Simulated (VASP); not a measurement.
A run of VASP 6.6.1 is set up as follows.

File INCAR:

```
SYSTEM = InSe2
ALGO = Normal
EDIFF = 1E-6
ENCUT = 500
GGA = PS
GGA_COMPAT = .FALSE.
ISIF = 2
ISMEAR = 0
LASPH = .TRUE.
LCHARG = .FALSE.
LREAL = .FALSE.
LWAVE = .FALSE.
NBANDS = 34
NELM = 120
PREC = Accurate
SIGMA = 0.15
```

Contents of KPOINTS:

```
k-points
0
G
  12 12 6
  0 0 0
```

The input POSCAR:

```
InSe2
1.0
    3.9792417236      0.0000000000      0.0000000000
    0.0000000000      3.9792417236      0.0000000000
    0.0000000000      0.0000000000      9.1255950448
In Se
2 4
Direct
    0.0000000000      0.5000000000      0.7051305474
    0.5000000000      0.0000000000      0.2948694526
    0.0000000000      0.5000000000      0.3669976431
    0.5000000000      0.0000000000      0.6330023569
    0.0000000000      0.0000000000      0.0000000000
    0.5000000000      0.5000000000      0.0000000000
```

Potentials or basis: VASP PAW PBE potentials, release 64 (In_d, Se).

Command:

```bash
$ cat potpaw_PBE.64/In_d/POTCAR potpaw_PBE.64/Se/POTCAR > POTCAR
$ mpirun -np 1 vasp_std > vasp.out
```

(1) What does it give for the pressure?

(2) What does it give for the largest force?

(3) Estimate the band gap on the k mesh.

Answers

(1) -4.4 GPa.

(2) 0.318 eV/Å.

(3) zero (bands 25 and 26 overlap by 1.91 eV).

Caveat: the stress differs along the axes, from -6 to -0 GPa; the PAW data sets were made with another functional, which shifts forces and pressure a little; spin-orbit coupling is left out, which moves the levels of the heavy elements.

The PBEsol single point behind this (6 atoms in its input) took 7.9 min of wall time on one MPI rank of virtual AMD Turin. The host was shared, so the time is rough.
